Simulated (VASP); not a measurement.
Here is a VASP 6.6.1 calculation.

Contents of INCAR:

```
PREC = Accurate
ENCUT = 600
EDIFF = 1E-6
ISMEAR = -1
SIGMA = 0.02
LREAL = False
LASPH = True
NELM = 80
ALGO = Normal
ISIF = 3
LWAVE = False
LCHARG = False
GGA = CA
IBRION = 2
NSW = 80
EDIFFG = -0.005
```

KPOINTS

```
Automatic mesh
0
Gamma
  12 12 4
```

Contents of POSCAR:

```
ZnO
1.0
    3.0251896613      0.0000000000      0.0000000000
   -1.5125948307      2.6198910980      0.0000000000
    0.0000000000      0.0000000000      5.1920976491
Zn O
2 2
Direct
    0.0000000000      0.0000000000      0.0000000000
    0.0000000000      0.0000000000      0.5000000000
    0.3333333333      0.6666666667      0.2500000000
    0.6666666667      0.3333333333      0.7500000000
```

Potentials or basis: VASP PAW LDA potentials, release 64 (Zn, O).

Launch:

```bash
$ cat potpaw_LDA.64/Zn/POTCAR potpaw_LDA.64/O/POTCAR > POTCAR
$ mpirun -np 1 vasp_std > vasp.out
```

(1) Estimate the relaxed volume.

(2) What does it give for the space group after relaxing (to 0.1 Å)?

(3) Predict the band gap on the k mesh.

Answers

(1) 9.52 Å³/atom.

(2) P6_3/mmc (No. 194).

(3) 0.89 eV.

Time and hardware: the LDA cell relaxation behind this (4 atoms in its input) took 1.8 min of wall time on one MPI rank of Intel Xeon 6975P-C (Granite Rapids). The host was shared, so the time is rough.
